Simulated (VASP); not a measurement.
A run of VASP 6.6.1 is set up as follows.

The input INCAR:

```
PREC = Accurate
ENCUT = 520
EDIFF = 1E-6
ISMEAR = 0
SIGMA = 0.1
LREAL = False
LASPH = True
NELM = 80
ALGO = Fast
ISIF = 2
LWAVE = False
LCHARG = True
GGA = PE
LELF = True
LVHAR = True
NBANDS = 14
```

The input KPOINTS:

```
Automatic mesh
0
Gamma
  22 22 12
```

File POSCAR:

```
AlNi
1.0
    2.5875921379      0.0000000000      0.0000000000
    0.0000000000      2.5875921379      0.0000000000
    0.0000000000      0.0000000000      4.6349455204
Al Ni
1 1
Direct
    0.0000000000      0.0000000000      0.5000000000
    0.0000000000      0.0000000000      0.0000000000
```

Potentials or basis: VASP PAW PBE potentials, release 64 (Al, Ni).

The run is started by

```console
$ cat potpaw_PBE.64/Al/POTCAR potpaw_PBE.64/Ni/POTCAR > POTCAR
$ mpirun -np 1 vasp_std > vasp.out
```

(1) Estimate the pressure.

(2) Predict the band gap on the k mesh.

## Answers

(1) -0.5 GPa.

(2) zero (an odd number of electrons rules out a gap without spin polarisation).

The PBE single point behind this (2 atoms in its input) took 2.8 min of wall time on one MPI rank of Intel Xeon Platinum 8488C (Sapphire Rapids). The host was shared, so the time is rough.
